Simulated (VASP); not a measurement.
## TiGa2Se4: single point with r2SCAN

Crystal: TiGa2Se4.

```xyz
7
Lattice="0.0000 5.6036 0.0000 5.6036 0.0000 0.0000 2.8018 2.8018 -5.2348" Properties=species:S:1:pos:R:3 pbc="T T T"
Se    4.2027    4.2587   -3.8737
Se    1.4569    4.2027   -1.3610
Se    7.0045    6.9484   -3.8737
Se    4.1466    1.4009   -1.3610
Ga    2.8018    5.6036   -2.6174
Ga    2.8018    2.8018    0.0000
Ti    0.0000    0.0000    0.0000
```

| Quantity | Value |
| --- | --- |
| Program | VASP 6.6.1 |
| Task | single point |
| Functional | r2SCAN |
| Potentials or basis | VASP PAW PBE potentials, release 64 (Se, Ga_d, Ti_sv) |
| Cutoff | 520 eV |
| k mesh | 4 × 4 × 4 |
| Occupations | gaussian, width 0.005 eV |
| Spin | no spin polarisation |

The pressure is 8.5 GPa. The largest force is 1.122 eV/Å and the band gap on the k mesh is zero (bands 31 and 32 overlap by 0.57 eV).

Forces in eV/Å, atoms in the order of the input:
```
Se   0.487 -1.010 -0.002
Se  -1.010 -0.487  0.002
Se  -0.487  1.010 -0.002
Se   1.010  0.487  0.002
Ga   0.000  0.000  0.000
Ga   0.000  0.000  0.000
Ti   0.000  0.000  0.000
```

Stress tensor (GPa, compression positive):
```
8.70 0.00 0.00
0.00 8.70 0.00
0.00 0.00 8.00
```

Levels at points of the mesh, in eV from the Fermi level:
| k point | band 27 | band 28 | band 29 | band 30 | band 31 | band 32 | band 33 | band 34 | band 35 | band 36 |
| --- | --- | --- | --- | --- | --- | --- | --- | --- | --- | --- |
| (0.00, 0.00, 0.00) | -4.23 | -3.09 | -3.02 | -3.02 | -0.57 | 0.12 | 0.57 | 0.90 | 1.22 | 1.22 |
| (0.50, 0.00, 0.00) | -3.95 | -3.72 | -3.43 | -3.05 | 0.00 | 0.24 | 0.56 | 0.70 | 1.05 | 2.06 |
| (0.50, 0.50, 0.00) | -3.95 | -3.29 | -3.09 | -2.95 | -0.15 | 0.37 | 0.61 | 0.67 | 1.46 | 1.86 |
| (0.00, 0.00, 0.50) | -4.39 | -4.15 | -3.13 | -3.13 | -0.95 | -0.53 | 0.23 | 0.23 | 1.41 | 2.21 |

Run time: 6.8 min on 1 thread of AMD EPYC 7R13 Processor (Zen 3) (shared host), peak memory 0.34 GiB.

Caveat: the cell stands under pressure; the PAW data sets were made with another functional, which shifts forces and pressure a little.
